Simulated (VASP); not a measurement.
Input of a VASP 6.6.1 run:

Contents of INCAR:

```
  PREC = Accurate
  ENCUT = 520
  EDIFF = 1E-6
  ISMEAR = 0
  SIGMA = 0.15
  LREAL = False
  LASPH = True
  NELM = 80
  ALGO = Fast
  ISIF = 2
  LWAVE = False
  LCHARG = True
  GGA = PS
  LELF = True
  LVHAR = True
  NBANDS = 13
```

The input KPOINTS:

```
regular mesh
0
Gamma
  18 18 18
```

Contents of POSCAR:

```
Pb
1.0
   -2.2222045972      2.2222045972      1.5710986502
    2.2222045972     -2.2222045972      1.5710986502
    2.2222045972      2.2222045972     -1.5710986502
Pb
1
Direct
    0.0000000000      0.0000000000      0.0000000000
```

Potentials or basis: VASP PAW PBE potentials, release 64 (Pb_d).

Command:

```console
$ cat potpaw_PBE.64/Pb_d/POTCAR > POTCAR
$ mpirun -np 1 vasp_std > vasp.out
```

Question: What does it give for the pressure?

Answer: 0.4 GPa.

Question: What does it give for the band gap on the k mesh?

Answer: Zero (bands 7 and 8 overlap by 7.31 eV).

Stress tensor (GPa, compression positive):
```
-1.98  0.00  0.00
 0.00 -1.98  0.00
 0.00  0.00  5.01
```

Caveat: the stress differs along the axes, from -2 to 5 GPa; the PAW data sets were made with another functional, which shifts forces and pressure a little; spin-orbit coupling is left out, which moves the levels of the heavy elements.

Run time: the PBEsol single point behind this took 84 s on one MPI rank of Intel Xeon 6975P-C (Granite Rapids). The host was shared with other jobs, which can slow a run.
